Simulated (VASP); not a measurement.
# NbC62 (a cell with a defect) in VASP: single point with PBEsol

Aim: the single point of NbC62 (a cell with a defect) with PBEsol.

All numbers are computed with VASP 6.6.1; they aren't measurements. Logs are shortened: lines on timing, memory, paths and dates and some standing lists are left out, and cuts for length are marked.

### Step 1. The cell of the first run

The cell holds a defect, 63 atoms: a = 7.108 Å, b = 7.108 Å, c = 7.108 Å, α = 90.00°, β = 90.00°, γ = 90.00°.

### Step 2. Single point, PBEsol, collinear spin

INCAR

```
  PREC = Accurate
  ENCUT = 520
  EDIFF = 1E-6
  ISMEAR = -1
  SIGMA = 0.05
  LREAL = Auto
  LASPH = True
  NELM = 150
  ALGO = Normal
  ISIF = 2
  LWAVE = False
  LCHARG = True
  ISPIN = 2
  MAGMOM = 0 0 0 0 0 0 0.222 0 0 0 0 0 0 0.222 0 0 0 0 0 0 0 0 0 0.222 0 0 0 0 0.222 0 0 0 0 0 0 0 0 0 0 0 0.222 0 0 0.222 0 0 0 0 0 0 0 0 0 0 0 0 0 0.222 0.222 0 0 0 0.222
  LORBIT = 11
  LMAXMIX = 4
  GGA = PS
  LELF = True
  LVHAR = True
  NELECT = 260.0
  ISYM = 0
  NBANDS = 172
```

KPOINTS

```
Automatic mesh
0
Gamma
  1 1 1
  0.25 0.25 0.25
```

POSCAR

```
NbC62
1.0
    7.1076060000      0.0000000000      0.0000000000
    0.0000000000      7.1076060000      0.0000000000
    0.0000000000      0.0000000000      7.1076060000
C Nb
62 1
Direct
    0.9991280000      0.9999490000      0.5013310000
    0.9991000000      0.5017830000      0.9992360000
    0.0008650000      0.5026440000      0.5015930000
    0.5009630000      0.9999140000      0.9992340000
    0.5018290000      0.0016750000      0.5015910000
    0.5016620000      0.5024730000      0.0005380000
    0.1385470000      0.1393470000      0.1369130000
    0.1207310000      0.1215460000      0.6305830000
    0.1218630000      0.6295780000      0.1212750000
    0.1244530000      0.6260450000      0.6254490000
    0.6287260000      0.1226910000      0.1212860000
    0.6252280000      0.1252760000      0.6254530000
    0.6251450000      0.6259650000      0.1248040000
    0.6294750000      0.6302810000      0.6292540000
    0.2500410000      0.2508540000      0.0036750000
    0.2432540000      0.2440780000      0.5082410000
    0.2498270000      0.7533050000      0.9994170000
    0.2427200000      0.7619940000      0.5001150000
    0.7524910000      0.2506210000      0.9994300000
    0.7611710000      0.2435440000      0.5001270000
    0.7506380000      0.7514620000      0.9980650000
    0.7506550000      0.7514670000      0.4999690000
    0.3788870000      0.3797190000      0.1238720000
    0.3512170000      0.3520310000      0.6689040000
    0.3760830000      0.8826120000      0.1207360000
    0.3748830000      0.8775440000      0.6267110000
    0.8818010000      0.3769010000      0.1207390000
    0.8767120000      0.3756860000      0.6267360000
    0.8669100000      0.8678050000      0.1275890000
    0.8754990000      0.8763130000      0.6258770000
    0.2496970000      0.0045290000      0.2492010000
    0.2473330000      0.0002800000      0.7561240000
    0.2437210000      0.5082990000      0.2440430000
    0.2430730000      0.5008100000      0.7610520000
    0.7555400000      0.0012110000      0.2459580000
    0.7506730000      0.0001710000      0.7517850000
    0.7609890000      0.5012880000      0.2432290000
    0.7498760000      0.5003840000      0.7500540000
    0.3784690000      0.1243190000      0.3788410000
    0.3756200000      0.1214680000      0.8823290000
    0.3519350000      0.6695120000      0.3520870000
    0.3758520000      0.6262420000      0.8772260000
    0.8825720000      0.1214720000      0.3753850000
    0.8640630000      0.1334190000      0.8694020000
    0.8767190000      0.6276170000      0.3750050000
    0.8749880000      0.6251410000      0.8747840000
    0.0037120000      0.2505070000      0.2491990000
    0.9994750000      0.2480870000      0.7561790000
    0.0003950000      0.7564090000      0.2459180000
    0.9993760000      0.7515010000      0.7517880000
    0.5074760000      0.2445560000      0.2440510000
    0.5000070000      0.2438960000      0.7610550000
    0.5004690000      0.7618090000      0.2432270000
    0.4995640000      0.7506790000      0.7500390000
    0.1235000000      0.3792930000      0.3788330000
    0.1206500000      0.3764260000      0.8823370000
    0.1206430000      0.8833910000      0.3753710000
    0.1327110000      0.8648960000      0.8693280000
    0.6686730000      0.3527410000      0.3520750000
    0.6254350000      0.3766730000      0.8772250000
    0.6267910000      0.8775520000      0.3750210000
    0.6243000000      0.8757880000      0.8747710000
    0.4580370000      0.4588730000      0.4587620000
```

Potentials or basis: VASP PAW PBE potentials, release 64 (C, Nb_sv).

On the command line:

```console
$ cat potpaw_PBE.64/C/POTCAR potpaw_PBE.64/Nb_sv/POTCAR > POTCAR
$ mpirun -np 1 vasp_std > vasp.out
```

OUTCAR:

```text
PREC = Accurate
   ENCUT = 520
   EDIFF = 1E-6
   ISMEAR = -1
   LREAL = Auto
   LASPH = True
   NELM = 150
   ISIF = 2
   ISPIN = 2
   LORBIT = 11
   GGA = PS
   NELECT = 260.0
   ISYM = 0

 ion  position               nearest neighbor table
   1  0.999  1.000  0.501-  43 1.49  57 1.49  30 1.53   8 1.53
   2  0.999  0.502  0.999-  27 1.49  56 1.49  46 1.53   9 1.53
   3  0.001  0.503  0.502-  55 1.51  10 1.52  45 1.54  28 1.54
   4  0.501  1.000  0.999-  25 1.49  40 1.49  62 1.53  11 1.53
   5  0.502  0.002  0.502-  39 1.51  12 1.52  61 1.54  26 1.54
   6  0.502  0.502  0.001-  23 1.51  13 1.52  60 1.53  42 1.53
   7  0.139  0.139  0.137-  15 1.47  31 1.48  47 1.48
   8  0.121  0.122  0.631-  16 1.51   1 1.53  48 1.53  32 1.53
   9  0.122  0.630  0.121-  33 1.50   2 1.53  49 1.53  17 1.53
  10  0.124  0.626  0.625-   3 1.52  50 1.55  34 1.56  18 1.56
  11  0.629  0.123  0.121-  51 1.50   4 1.53  35 1.53  19 1.53
  12  0.625  0.125  0.625-   5 1.52  36 1.55  52 1.56  20 1.56
  13  0.625  0.626  0.125-   6 1.52  21 1.55  53 1.56  37 1.56
  14  0.629  0.630  0.629-  54 1.52  38 1.52  22 1.53  63 2.11
  15  0.250  0.251  0.004-   7 1.47  56 1.54  40 1.54  23 1.55
  16  0.243  0.244  0.508-   8 1.51  24 1.58  39 1.58  55 1.58  63 2.19
  17  0.250  0.753  0.999-  58 1.48   9 1.53  42 1.54  25 1.55
[... 30 lines left out ...]
  48  0.999  0.248  0.756-  44 1.50   8 1.53  56 1.54  28 1.56
  49  0.000  0.756  0.246-  29 1.49   9 1.53  57 1.55  45 1.57
  50  0.999  0.752  0.752-  58 1.50  46 1.53  30 1.54  10 1.55
  51  0.507  0.245  0.244-  11 1.50  23 1.58  39 1.58  59 1.58  63 2.18
  52  0.500  0.244  0.761-  24 1.46  40 1.51  60 1.54  12 1.56
  53  0.500  0.762  0.243-  41 1.46  25 1.51  61 1.54  13 1.56
  54  0.500  0.751  0.750-  14 1.52  62 1.54  26 1.54  42 1.54
  55  0.123  0.379  0.379-   3 1.51  47 1.55  33 1.58  16 1.58  63 2.51
  56  0.121  0.376  0.882-   2 1.49  34 1.51  48 1.54  15 1.54
  57  0.121  0.883  0.375-   1 1.49  18 1.51  31 1.54  49 1.55
  58  0.133  0.865  0.869-  17 1.48  32 1.50  50 1.50
  59  0.669  0.353  0.352-  20 1.46  37 1.46  51 1.58  63 1.84
  60  0.625  0.377  0.877-   6 1.53  52 1.54  38 1.54  19 1.54
  61  0.627  0.878  0.375-  53 1.54  22 1.54   5 1.54  35 1.57
  62  0.624  0.876  0.875-   4 1.53  36 1.53  21 1.53  54 1.54
  63  0.458  0.459  0.459-  24 1.84  41 1.84  59 1.84  14 2.11  51 2.18  33 2.18  16 2.19  55 2.51
                            39 2.51  23 2.51

IMPORTANT INFORMATION: All symmetrisations will be switched off!
NOSYMM: (Re-)initialisation of all symmetry stuff for point group C_1.

----------------------------------------------------------------------------------------

                                     Primitive cell

  volume of cell :     359.0625

  direct lattice vectors                    reciprocal lattice vectors
     7.107606000  0.000000000  0.000000000     0.140694349  0.000000000  0.000000000
     0.000000000  7.107606000  0.000000000     0.000000000  0.140694349  0.000000000
     0.000000000  0.000000000  7.107606000     0.000000000  0.000000000  0.140694349

  length of vectors
     7.107606000  7.107606000  7.107606000     0.140694349  0.140694349  0.140694349

  position of ions in fractional coordinates (direct lattice)
[... 234 lines left out ...]

 spin component 1

 k-point     1 :       0.2500    0.2500    0.2500
  band No.  band energies     occupation
      1     -43.9461      1.00000
      2     -20.7944      1.00000
      3     -20.7892      1.00000
      4     -20.5719      1.00000
      5     -11.1434      1.00000
      6     -10.1588      1.00000
[... 569 lines left out ...]
    141      15.4823      0.00000
    142      15.6198      0.00000
 Fermi energy:        11.4655053206

 spin component 2

 k-point     1 :       0.2500    0.2500    0.2500
  band No.  band energies     occupation
      1     -43.9461      1.00000
      2     -20.7944      1.00000
      3     -20.7892      1.00000
      4     -20.5719      1.00000
      5     -11.1434      1.00000
      6     -10.1588      1.00000
[... 569 lines left out ...]
    141      15.4823      0.00000
    142      15.6198      0.00000
 [bands above 142 left out]

------------------------ aborting loop because EDIFF is reached ----------------------------------------

  FORCE on cell =-STRESS in cart. coord.  units (eV):
  Direction    XX          YY          ZZ          XY          YZ          ZX
  --------------------------------------------------------------------------------------
  -------------------------------------------------------------------------------------
  Total       29.8957970     29.8138792     26.0438654    -11.3168471     -9.9517676     -9.9756028
  in kB      133.3984191    133.0328925    116.2106657    -50.4970486    -44.4059099    -44.5122649
  external PRESSURE =     127.5473257 kB  Pullay stress =       0.0000000 kB

 VOLUME and BASIS-vectors are now :
 -----------------------------------------------------------------------------
  energy-cutoff  :      520.00
  volume of cell :      359.06
      direct lattice vectors                 reciprocal lattice vectors
     7.107606000  0.000000000  0.000000000     0.140694349  0.000000000  0.000000000
     0.000000000  7.107606000  0.000000000     0.000000000  0.140694349  0.000000000
     0.000000000  0.000000000  7.107606000     0.000000000  0.000000000  0.140694349

 POSITION                                       TOTAL-FORCE (eV/Angst)
 -----------------------------------------------------------------------------------
      7.10141      7.10724      3.56326         0.084533      0.072011      0.010027
      7.10121      3.56648      7.10218         0.081120      0.006810      0.072765
      0.00615      3.57260      3.56513        -0.300474      0.018441      0.103292
      3.56065      7.10699      7.10216         0.001036      0.077766      0.082741
      3.56680      0.01191      3.56511         0.018918     -0.299998      0.101847
      3.56562      3.57138      0.00382         0.062397      0.061064     -0.034886
[... 55 lines left out ...]
      4.43728      6.22476      6.21753        -0.082735     -0.037654      0.004076
      3.25555      3.26149      3.26070        -0.263145     -0.270501     -0.291378
 -----------------------------------------------------------------------------------
    total drift:                                0.030306      0.005250      0.011124

  FREE ENERGIE OF THE ION-ELECTRON SYSTEM (eV)
  ---------------------------------------------------
  free  energy   TOTEN  =      -599.7512248077 eV

  energy  without entropy=     -599.7373319095  energy(sigma->0) =     -599.74427836

 total charge

# of ion       s       p       d       tot
------------------------------------------
    1        0.835   1.803   0.000   2.638
    2        0.835   1.805   0.000   2.640
    3        0.829   1.758   0.000   2.587
    4        0.835   1.805   0.000   2.640
    5        0.829   1.758   0.000   2.587
    6        0.832   1.768   0.000   2.600
[... 55 lines left out ...]
   62        0.829   1.754   0.000   2.583
   63        2.309   6.108   3.222  11.639
--------------------------------------------------
tot         53.923 114.958   3.222 172.103

 magnetization (x)

# of ion       s       p       d       tot
------------------------------------------
    1       -0.000  -0.000   0.000  -0.000
    2        0.000  -0.000   0.000  -0.000
    3       -0.000   0.000   0.000  -0.000
    4        0.000  -0.000   0.000  -0.000
    5       -0.000   0.000   0.000  -0.000
    6       -0.000   0.000   0.000   0.000
[... 55 lines left out ...]
   62       -0.000  -0.000   0.000  -0.000
   63       -0.000  -0.000   0.000   0.000
--------------------------------------------------
tot         -0.000   0.000   0.000   0.000
```

Run time: 27 min. Hardware: 1 thread of Intel Xeon 8481C, shared host; peak memory 0.7 GiB.

Results:

* Free energy: -599.7512 eV
* Largest force: 0.538 eV/Å
* Net moment: 0.00 μB per cell
* Valence electrons inside the program's atomic spheres: C 2.64, 2.59, 2.60, 2.57, 2.55, 2.56, 2.61, 2.54, 2.73, 2.52, 2.58, 2.53 (each value once); Nb 11.64

Forces in eV/Å, atoms in the order of the input:
```
C    0.085  0.072  0.010
C    0.081  0.007  0.073
C   -0.300  0.018  0.103
C    0.001  0.078  0.083
C    0.019 -0.300  0.102
C    0.062  0.061 -0.035
C   -0.129 -0.139  0.059
C   -0.119 -0.119 -0.083
C   -0.119 -0.026 -0.123
C    0.235 -0.058 -0.104
C   -0.021 -0.118 -0.123
C   -0.053  0.233 -0.104
C   -0.029 -0.035  0.096
C    0.116  0.107  0.067
C   -0.153 -0.148 -0.021
C    0.072  0.068  0.074
C   -0.190  0.325  0.280
C    0.022  0.214 -0.012
C    0.322 -0.186  0.282
C    0.213  0.022 -0.013
C    0.203  0.206 -0.050
C   -0.027 -0.027 -0.025
C    0.051  0.050  0.184
C    0.059  0.057 -0.269
C    0.095 -0.098 -0.033
C   -0.033  0.021 -0.146
C   -0.098  0.093 -0.034
C    0.025 -0.035 -0.147
C   -0.024 -0.027  0.405
C   -0.029 -0.027 -0.162
C   -0.171  0.002 -0.175
C    0.031 -0.159  0.102
C    0.117  0.046  0.093
C   -0.044 -0.041  0.223
C    0.021 -0.172  0.172
C    0.249 -0.104  0.283
C    0.199 -0.004  0.008
C    0.020 -0.024 -0.001
C    0.075  0.196  0.064
C    0.101 -0.041 -0.055
C    0.024 -0.221  0.047
C   -0.038 -0.089 -0.216
C   -0.109 -0.072  0.031
C    0.194  0.017 -0.502
C    0.135 -0.048 -0.102
C   -0.045 -0.079 -0.003
C   -0.006 -0.172 -0.177
C   -0.165  0.039  0.099
C   -0.181  0.019  0.176
C   -0.103  0.254  0.279
C    0.040  0.111  0.096
C   -0.048 -0.038  0.224
C   -0.004  0.201  0.012
C   -0.014  0.025  0.000
C    0.201  0.073  0.066
C   -0.043  0.099 -0.058
C   -0.070 -0.105  0.026
C    0.008  0.192 -0.495
C   -0.224  0.024  0.050
C   -0.090 -0.042 -0.213
C   -0.049  0.131 -0.103
C   -0.083 -0.038  0.004
Nb  -0.263 -0.271 -0.291
```

Levels at points of the mesh, in eV from the Fermi level:
Spin up:
| k point | band 127 | band 128 | band 129 | band 130 | band 131 | band 132 | band 133 | band 134 |
| --- | --- | --- | --- | --- | --- | --- | --- | --- |
| (0.25, 0.25, 0.25) | -2.07 | -2.06 | -2.05 | -0.30 | 0.26 | 0.39 | 1.53 | 1.53 |
Spin down:
```tsv
k point	band 128	band 129	band 130	band 131	band 132	band 133
(0.25, 0.25, 0.25)	-2.06	-2.05	-0.30	0.26	0.39	1.53
```

Caveat: the cell carries a net charge on a neutralising background, which shifts energy and pressure; the cell is charged against a uniform background, so pressure and absolute levels hang on convention; the PAW data sets were made with another functional, which shifts forces and pressure a little.
